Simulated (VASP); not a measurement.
Crystal: Zr2Ge.

```
Zr Ge
1.0
     0.00000    3.70041    3.70041
     3.70041    0.00000    3.70041
     3.70041    3.70041    0.00000
Zr Ge
4 2
Direct
  0.62500 0.62500 0.62500
  0.12500 0.62500 0.62500
  0.62500 0.62500 0.12500
  0.62500 0.12500 0.62500
  0.00000 0.00000 0.00000
  0.25000 0.25000 0.25000
```

- Program: VASP 6.6.1
- Task: relaxation of cell and atoms
- Functional: PBE
- Potentials or basis: VASP PAW PBE potentials, release 64 (Zr_sv, Ge_d)
- Cutoff: 620 eV
- k mesh: 4 × 4 × 4
- Occupations: gaussian, width 0.1 eV
- Spin: no spin polarisation

At the start: pressure 31.1 GPa; volume 16.89 Å³/atom.

Task: How do energy, volume and symmetry change on relaxing?

Result: Over 4 steps the energy falls by 355.6 meV/atom and the volume is 21.35 Å³/atom (+26.4 %); space group Fd-3m (No. 227, to 0.1 Å) before and after.

Step by step:
```
step  energy change (eV)  largest force (eV/Å)  pressure (GPa)  volume (Å³)
   1              0.0000                0.0000           31.11       101.34
   2             -0.9776                0.0000          -10.34       157.45
   3             -2.1331                0.0000           -0.31       128.70
   4             -2.1336                0.0000            0.05       128.11
```

Final structure:
```xyz
6
Lattice="0.0000 4.0011 4.0011 4.0011 0.0000 4.0011 4.0011 4.0011 0.0000" Properties=species:S:1:pos:R:3 pbc="T T T"
Zr    5.0014    5.0014    5.0014
Zr    5.0014    3.0008    3.0008
Zr    3.0008    3.0008    5.0014
Zr    3.0008    5.0014    3.0008
Ge    0.0000    0.0000    0.0000
Ge    2.0006    2.0006    2.0006
```

Caveat: the k points lie up to 0.34 Å⁻¹ apart in the final cell, too coarse for converged energies and pressures of a metal; the volume moved by over 15 % at a fixed basis, so the end points are rough.

The PBE cell relaxation behind this (6 atoms in its input) took 4.7 min on 4 MPI ranks of Intel Xeon Platinum 8488C (Sapphire Rapids). Command: `mpirun -np 4 vasp_std > vasp.out`. The host was shared, so the time is rough.
